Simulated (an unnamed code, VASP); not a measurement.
## Two plane-wave programs on Si3Ge

```
Si Ge
1.0
     2.84122   -4.01809    0.00000
     2.84122    4.01809    0.00000
     0.00000    0.00000    2.84122
Si Ge
3 1
Direct
  0.00000 0.50000 0.00000
  0.50000 0.00000 0.00000
  0.50000 0.50000 0.50000
  0.00000 0.00000 0.50000
```

Alike in both runs: task single point; functional PBE; k mesh 4 × 4 × 6; occupations gaussian, width 0.1 eV; no spin polarisation.

|  | VASP | unnamed code |
| --- | --- | --- |
| version | VASP 6.6.1 | unnamed code |
| potentials or method | VASP PAW PBE potentials, release 64 (Si, Ge_d) | scalar-relativistic, plane waves, PAW |
| plane-wave cutoff (eV) | 500 | 420 |
| valence electrons in the cell | 26 | 26 |

```tsv
	VASP	unnamed code	unnamed code less VASP
gap on the k mesh at the Fermi level (eV)	none	none	-
pressure (GPa)	-0.9	-0.8	+0.06
traceless stress, the component that is largest in VASP (GPa)	-4.44	-4.43	+0.002
```

A gap of «none» marks a metal or a gap that the smearing closes. With one functional, cell and mesh, what is left measures potentials, basis and numerics.

The k mesh is coarse, so the values compare programs but aren't converged.

Time and hardware:

|  | VASP | unnamed code |
| --- | --- | --- |
| wall time | not given | 4.1 s |
| run on | 1 core | 1 thread |
| processor | Intel Xeon Platinum 8375C (Ice Lake) | Intel Xeon at 2.7 GHz |
| launch command | `mpirun -np 1 vasp_std > vasp.out` | `dft run input.yaml --threads 1 --pin off --max-ram 2560MiB --backend cpu --events-out ev --progress --plain --runs-dir out` |

Each run was timed once on a host shared with other jobs, which can slow it. A run may also have computed things that aren't shown. The unnamed code was a development build.
